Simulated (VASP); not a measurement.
# MgBF2 (R3m) in VASP: single point with PBE

Aim: the single point of MgBF2 with PBE.

All numbers are computed with VASP 6.6.1; they aren't measurements. Logs are shortened: lines on timing, memory, paths and dates and some standing lists are left out, and cuts for length are marked.

## 1. The cell of the first run

Symmetry: R3m, No. 160, trigonal system. Conventional cell: a = 5.868 Å, b = 5.868 Å, c = 12.041 Å, α = 90.00°, β = 90.00°, γ = 120.00°. Mg (site symmetry 3m) has 1 B at 2.37 Å and 6 F at 3.03 Å and 1 Mg at 3.10 Å within 3.2 Å. Mg (site symmetry 3m) has 4 F at 1.83 to 2.07 Å within 2.4 Å. B (site symmetry 3m) has 3 F at 1.44 Å and 1 B at 1.75 Å within 1.9 Å. B (site symmetry 3m) has 1 B at 1.75 Å and 1 Mg at 2.37 Å within 2.4 Å. Within 1.9 Å of F (site symmetry m) lie 1 B at 1.44 Å. F (site symmetry 3m) has 1 Mg at 1.83 Å within 2.4 Å.

The cell was generated, and may not be a known phase.

## 2. Single point, PBE

INCAR reads:

```
PREC = Accurate
ENCUT = 600
EDIFF = 1E-6
ISMEAR = 0
SIGMA = 0.2
LREAL = False
LASPH = True
NELM = 120
ALGO = Normal
ISIF = 2
LWAVE = False
LCHARG = False
GGA = PE
NBANDS = 29
GGA_COMPAT = False
```

KPOINTS reads:

```
regular mesh
0
Gamma
  4 4 4
```

POSCAR reads:

```
MgBF2
1.0
    2.9339309969      1.6939058509      4.0137642322
   -2.9339309969      1.6939058509      4.0137642322
    0.0000000000     -3.3878117017      4.0137642322
Mg B F
2 2 4
Direct
    0.8342134990      0.8342134990      0.8342134990
    0.0919387647      0.0919387647      0.0919387647
    0.4917822109      0.4917822109      0.4917822109
    0.6373629994      0.6373629994      0.6373629994
    0.3137660505      0.7052455678      0.3137660505
    0.3137660505      0.3137660505      0.7052455678
    0.7052455678      0.3137660505      0.3137660505
    0.2438539473      0.2438539473      0.2438539473
```

Potentials or basis: VASP PAW PBE potentials, release 64 (Mg, B, F).

On the command line:

```
> cat potpaw_PBE.64/Mg/POTCAR potpaw_PBE.64/B/POTCAR potpaw_PBE.64/F/POTCAR > POTCAR
> mpirun -np 1 vasp_std > vasp.out
```

OUTCAR:

```text
PREC = Accurate
   ENCUT = 600
   EDIFF = 1E-6
   ISMEAR = 0
   LREAL = False
   LASPH = True
   NELM = 120
   ISIF = 2
   GGA = PE

 ion  position               nearest neighbor table
   1  0.834  0.834  0.834-   4 2.37   2 3.10   2 3.51   2 3.51   2 3.51
   2  0.092  0.092  0.092-   8 1.83   7 2.07   5 2.07   6 2.07   1 3.10   1 3.51   1 3.51   1 3.51

   3  0.492  0.492  0.492-   5 1.44   7 1.44   6 1.44   4 1.75
   4  0.637  0.637  0.637-   3 1.75   1 2.37
   5  0.314  0.705  0.314-   3 1.44   2 2.07
   6  0.314  0.314  0.705-   3 1.44   2 2.07
   7  0.705  0.314  0.314-   3 1.44   2 2.07
   8  0.244  0.244  0.244-   2 1.83

  LATTYP: Found a trigonal (rhomboedric) cell.
 ALAT       =     5.2523872133
 COS(alpha) =     0.3759544138

  Lattice vectors:

 A1 = (   2.9339309969,   1.6939058509,   4.0137642322)
 A2 = (  -2.9339309969,   1.6939058509,   4.0137642322)
 A3 = (   0.0000000000,  -3.3878117017,   4.0137642322)

Analysis of symmetry for initial positions (statically):
=====================================================================
 Subroutine PRICEL returns:
 Original cell was already a primitive cell.

 Routine SETGRP: Setting up the symmetry group for a
 trigonal (rhombohedral) supercell.

 Subroutine GETGRP returns: Found  6 space group operations
 (whereof  6 operations were pure point group operations)
 out of a pool of 12 trial point group operations.

The static configuration has the point symmetry C_3v.

Analysis of symmetry for dynamics (positions and initial velocities):
=====================================================================
 Subroutine PRICEL returns:
 Original cell was already a primitive cell.

 Routine SETGRP: Setting up the symmetry group for a
 trigonal (rhombohedral) supercell.

 Subroutine GETGRP returns: Found  6 space group operations
 (whereof  6 operations were pure point group operations)
 out of a pool of 12 trial point group operations.

The dynamic configuration has the point symmetry C_3v.

 Subroutine INISYM returns: Found  6 space group operations
 (whereof  6 operations are pure point group operations),
 and found     1 'primitive' translations

----------------------------------------------------------------------------------------

                                     Primitive cell

  volume of cell :     119.6857

  direct lattice vectors                    reciprocal lattice vectors
     2.933930997  1.693905851  4.013764232     0.170419823  0.098391930  0.083047562
    -2.933930997  1.693905851  4.013764232    -0.170419823  0.098391930  0.083047562
     0.000000000 -3.387811702  4.013764232     0.000000000 -0.196783861  0.083047562

  length of vectors
     5.252387213  5.252387213  5.252387213     0.213590228  0.213590228  0.213590228

  position of ions in fractional coordinates (direct lattice)
     0.834213499  0.834213499  0.834213499
     0.091938765  0.091938765  0.091938765
     0.491782211  0.491782211  0.491782211
     0.637362999  0.637362999  0.637362999
     0.313766051  0.705245568  0.313766050
     0.313766051  0.313766051  0.705245568
     0.705245568  0.313766051  0.313766050
     0.243853947  0.243853947  0.243853947

  ion indices of the primitive-cell ions
   primitive index   ion index
                 1           1
                 2           2
                 3           3
                 4           4
                 5           5
                 6           6
                 7           7
                 8           8

----------------------------------------------------------------------------------------

 KPOINTS: regular mesh

Automatic generation of k-mesh.
 Grid dimensions read from file:
 generate k-points for:    4    4    4

 Generating k-lattice:

  Cartesian coordinates                     Fractional coordinates (reciprocal lattice)
     0.042604956  0.024597983  0.020761890     0.250000000  0.000000000  0.000000000
    -0.042604956  0.024597983  0.020761890     0.000000000  0.250000000  0.000000000
     0.000000000 -0.049195965  0.020761890    -0.000000000 -0.000000000  0.250000000

  Length of vectors
     0.053397557  0.053397557  0.053397557

  Shift w.r.t. Gamma in fractional coordinates (k-lattice)
     0.000000000  0.000000000  0.000000000

 Subroutine IBZKPT returns following result:
 ===========================================

 Found     13 irreducible k-points:

 Following reciprocal coordinates:
            Coordinates               Weight
  0.000000  0.000000  0.000000      1.000000
  0.250000  0.000000  0.000000      6.000000
  0.500000  0.000000  0.000000      3.000000
  0.250000  0.250000  0.000000      6.000000
  0.500000  0.250000  0.000000     12.000000
 -0.250000  0.250000  0.000000      6.000000
  0.500000  0.500000  0.000000      3.000000
  0.250000  0.250000  0.250000      2.000000
  0.500000  0.250000  0.250000      6.000000
 -0.250000  0.250000  0.250000      6.000000
  0.500000  0.500000  0.250000      6.000000
 -0.250000  0.500000  0.250000      6.000000
  0.500000  0.500000  0.500000      1.000000
   k-points           NKPTS =     13   k-points in BZ     NKDIM =     13   number of bands    NBANDS=     29
   number of dos      NEDOS =    301   number of ions     NIONS =      8
   total plane-waves  NPLWV =  74088
   dimension x,y,z NGX =    42 NGY =   42 NGZ =   42
   dimension x,y,z NGXF=    84 NGYF=   84 NGZF=   84
   ions per type =               2   2   4
   NGX,Y,Z   is equivalent  to a cutoff of  13.29, 13.29, 13.29 a.u.
   NGXF,Y,Z  is equivalent  to a cutoff of  26.59, 26.59, 26.59 a.u.
 SYSTEM =  unknown system
   PREC   = accura    normal or accurate (medium, high low for compatibility)
   ISTART =      0    job   : 0-new  1-cont  2-samecut
   ICHARG =      2    charge: 1-file 2-atom 10-const
   ISPIN  =      1    spin polarized calculation?
   LNONCOLLINEAR =      F non collinear calculations
   LSORBIT =      F    spin-orbit coupling
   LASPH  =      T    aspherical Exc in radial PAW
   ENCUT  =  600.0 eV  44.10 Ry    6.64 a.u.  10.49 10.49 10.49*2*pi/ulx,y,z
   NELM   =    120;   NELMIN=  2; NELMDL= -5     # of ELM steps
   EDIFF  = 0.1E-05   stopping-criterion for ELM
   LREAL  =      F    real-space projection
   EDIFFG = 0.1E-04   stopping-criterion for IOM
   NSW    =      0    number of steps for IOM
   IBRION =     -1    ionic relax: 0-MD 1-quasi-New 2-CG
   NFREE  =      0    steps in history (QN), initial steepest desc. (CG)
   ISIF   =      2    stress and relaxation
   ISYM   =      2    0-nonsym 1-usesym 2-fastsym
   POTIM  = 0.5000    time-step for ionic-motion
   TEBEG  =    0.0;   TEEND  =   0.0 temperature during run
   PSTRESS=    0.0 pullay stress
   NELECT =      38.0000    total number of electrons
   NUPDOWN=      -1.0000    fix difference up-down
   EMIN   =  10.00;   EMAX   =-10.00  energy-range for DOS
   EFERMI =   0.00;   METHOD = LEGACY
   ISMEAR =     0;   SIGMA  =   0.20  broadening in eV -4-tet -1-fermi 0-gaus
   EFERMI_NEDOS =   21; number of points for ismear=-14 and -15
   IALGO  =     38    algorithm
   IMIX   =      4    mixing-type and parameters
     AMIX     =   0.40;   BMIX     =  1.00
     AMIX_MAG =   1.60;   BMIX_MAG =  1.00
  volume/ion in A,a.u.               =      14.96       100.96
  Fermi-wavevector in a.u.,A,eV,Ry     =   1.116834  2.110510 16.970793  1.247318
  Thomas-Fermi vector in A             =   2.253451
   LORBIT       =      0    0 simple, 1 ext, 2 COOP (PROOUT), +10 PAW based schemes
   GGA     = PE    functional components
   LHFCALC =     F    Hartree Fock is set to
   AEXX    =    0.0000 exact exchange contribution
   IVDW    =     0    specifies the selected vdW correction
   LEPSILON=     F    determine dielectric tensor
   LRPA    =     F    only Hartree local field effects (RPA)
 non-spin polarized calculation
 Gauss-broadening in eV      SIGMA  =   0.20
  energy-cutoff  :      600.00
  volume of cell :      119.69
 maximum number of plane-waves:      4013
 NGX is ok and might be reduce to    42
   NGX = 21   NGY = 21   NGZ = 21

 number of electron      38.0000016 magnetization

 Free energy of the ion-electron system (eV)
  ---------------------------------------------------
  ext. energy  EPLUGINS =         0.00000000
  ---------------------------------------------------
  free energy    TOTEN  =       -34.80168651 eV

  energy without entropy =      -34.78462044  energy(sigma->0) =      -34.79315348

 E-fermi :   1.6659     XC(G=0):  -8.5422

 val. band max:        1.5230988097   @ k =   0.0000   0.0000   0.0000
 cond. band min:       1.6921100245   @ k =   0.2500   0.2500   0.2500
 fundamental gap:      0.1690112148
 Fermi energy:         1.6658589290

 k-point     1 :       0.0000    0.0000    0.0000
  band No.  band energies     occupation
      1     -25.2547      2.00000
      2     -24.1734      2.00000
      3     -24.1734      2.00000
      4     -20.1092      2.00000
      5      -9.5953      2.00000
      6      -7.6350      2.00000
[... 21 lines left out ...]
     28       9.8399      0.00000
     29      10.0552      0.00000

 k-point     2 :       0.2500    0.0000    0.0000
  band No.  band energies     occupation
      1     -25.2439      2.00000
      2     -24.1867      2.00000
      3     -24.1735      2.00000
      4     -20.1109      2.00000
      5      -9.5271      2.00000
      6      -7.6916      2.00000
[... 21 lines left out ...]
     28       9.8846      0.00000
     29      10.2412      0.00000

 k-point     3 :       0.5000    0.0000    0.0000
  band No.  band energies     occupation
      1     -25.2328      2.00000
      2     -24.2001      2.00000
      3     -24.1736      2.00000
      4     -20.1125      2.00000
      5      -9.4535      2.00000
      6      -7.7558      2.00000
[... 286 lines left out ...]
      5      -9.4716      2.00000
      6      -7.7896      2.00000
[... 21 lines left out ...]
     28       9.9576      0.00000
     29      10.8969      0.00000

 k-point    13 :       0.5000    0.5000    0.5000
  band No.  band energies     occupation
      1     -25.2437      2.00000
      2     -24.1753      2.00000
      3     -24.1753      2.00000
      4     -20.1313      2.00000
      5      -9.6485      2.00000
      6      -7.6790      2.00000
[... 21 lines left out ...]
     28      10.4661      0.00000
     29      10.5175      0.00000

------------------------ aborting loop because EDIFF is reached ----------------------------------------

  FORCE on cell =-STRESS in cart. coord.  units (eV):
  Direction    XX          YY          ZZ          XY          YZ          ZX
  --------------------------------------------------------------------------------------
  -------------------------------------------------------------------------------------
  Total       -0.1240958     -0.1240958     -0.1949424      0.0000000     -0.0000000     -0.0000000
  in kB       -1.6612128     -1.6612128     -2.6096040      0.0000000     -0.0000000     -0.0000000
  external PRESSURE =      -1.9773432 kB  Pullay stress =       0.0000000 kB

 VOLUME and BASIS-vectors are now :
 -----------------------------------------------------------------------------
  energy-cutoff  :      600.00
  volume of cell :      119.69
      direct lattice vectors                 reciprocal lattice vectors
     2.933930997  1.693905851  4.013764232     0.170419823  0.098391930  0.083047562
    -2.933930997  1.693905851  4.013764232    -0.170419823  0.098391930  0.083047562
     0.000000000 -3.387811702  4.013764232     0.000000000 -0.196783861  0.083047562

 POSITION                                       TOTAL-FORCE (eV/Angst)
 -----------------------------------------------------------------------------------
      0.00000      0.00000     10.04501        -0.000000     -0.000000     -0.024938
      0.00000      0.00000      1.10706        -0.000000     -0.000000     -0.046106
      0.00000      0.00000      5.92169        -0.000000      0.000000      0.204917
      0.00000      0.00000      7.67467        -0.000000      0.000000      0.019247
     -1.14857      0.66313      5.34946        -0.141262      0.081558     -0.069524
      0.00000     -1.32626      5.34946        -0.000000     -0.163115     -0.069524
      1.14857      0.66313      5.34946         0.141262      0.081558     -0.069524
      0.00000      0.00000      2.93632        -0.000000      0.000000      0.055453
 -----------------------------------------------------------------------------------
    total drift:                                0.000000     -0.000002      0.001329

  FREE ENERGIE OF THE ION-ELECTRON SYSTEM (eV)
  ---------------------------------------------------
  free  energy   TOTEN  =       -34.8016865119 eV

  energy  without entropy=      -34.7846204444  energy(sigma->0) =      -34.79315348
```

Wall time 63 s (1 thread of Intel Xeon 8481C, shared host); peak memory 0.27 GiB.

Results:

```yaml
Free_energy: -34.8017 eV
Pressure: -0.2 GPa
Largest_force: 0.205 eV/Å
Band_gap_on_the_k_mesh: 0.18 eV (least direct gap 0.37 eV)
```

Forces on the atoms (eV/Å):
```
Mg   0.000  0.000 -0.025
Mg   0.000  0.000 -0.046
B    0.000  0.000  0.205
B    0.000  0.000  0.019
F   -0.141  0.082 -0.070
F    0.000 -0.163 -0.070
F    0.141  0.082 -0.070
F    0.000  0.000  0.055
```

Stress tensor (GPa, compression positive):
```
-0.17  0.00  0.00
 0.00 -0.17  0.00
 0.00  0.00 -0.26
```
